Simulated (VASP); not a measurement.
Wanted: the native input for a VASP 6.6.1 run.

* Task: single point
* Functional: r2SCAN
* Potentials or basis: VASP PAW PBE potentials, release 64 (K_sv)
* Cutoff: 520 eV
* k mesh: 4 × 4 × 4
* Occupations: gaussian, width 0.1 eV
* Spin: no spin polarisation
* Dipole correction: no
* Further INCAR settings: ALGO = Normal; EDIFF = 1e-06; NBANDS = 16

Crystal: K.

```xyz
2
Lattice="4.4144 0.0000 0.0000 -0.0015 4.4191 0.0000 -2.1457 -2.1873 8.0101" Properties=species:S:1:pos:R:3 pbc="T T T"
K     0.0165    1.1022    6.0127
K     2.2507    1.1296    1.9974
```

The input as run:

POSCAR

```
K
1.0
    4.4144247520      0.0000000000      0.0000000000
   -0.0015065291      4.4190526552      0.0000000000
   -2.1457294154     -2.1873041691      8.0101231435
K
2
Direct
    0.3688105000      0.6209596000      0.7506401400
    0.6311895000      0.3790404000      0.2493598600
```

INCAR.step1

```
SYSTEM = K
PREC = Accurate
ENCUT = 520
ISMEAR = 0
SIGMA = 0.1
LREAL = .FALSE.
LASPH = .TRUE.
NELM = 80
NBANDS = 16
GGA = PE
ALGO = Normal
EDIFF = 1E-4
LWAVE = .TRUE.
LCHARG = .FALSE.
```

INCAR.step2

```
SYSTEM = K
PREC = Accurate
ENCUT = 520
EDIFF = 1E-6
ISMEAR = 0
SIGMA = 0.1
LREAL = .FALSE.
LASPH = .TRUE.
NELM = 80
ALGO = Normal
ISIF = 2
LWAVE = .FALSE.
LCHARG = .FALSE.
METAGGA = R2SCAN
LMIXTAU = .TRUE.
NBANDS = 16
ISTART = 1
```

KPOINTS

```
Automatic mesh
0
G
  4 4 4
  0 0 0
```

Potentials or basis: VASP PAW PBE potentials, release 64 (K_sv).

Run with:

```sh
$ cat potpaw_PBE.64/K_sv/POTCAR > POTCAR
$ cp INCAR.step1 INCAR
$ mpirun -np 1 vasp_std > vasp.out
$ cp INCAR.step2 INCAR
$ mpirun -np 1 vasp_std > vasp.out
```

It gave:

```yaml
Pressure: 0.0 GPa
Largest_force: 0.005 eV/Å
Band_gap_on_the_k_mesh: zero (band 9 reaches 1.20 eV, above the bottom of band 10 at -1.69 eV)
```

Caveat: the k points lie up to 0.37 Å⁻¹ apart; the PAW data sets were made with another functional, which shifts forces and pressure a little.

It took 5.8 min on 1 thread of Intel(R) Xeon(R) Platinum 8488C (Sapphire Rapids), on a shared host, peak memory 0.33 GiB.
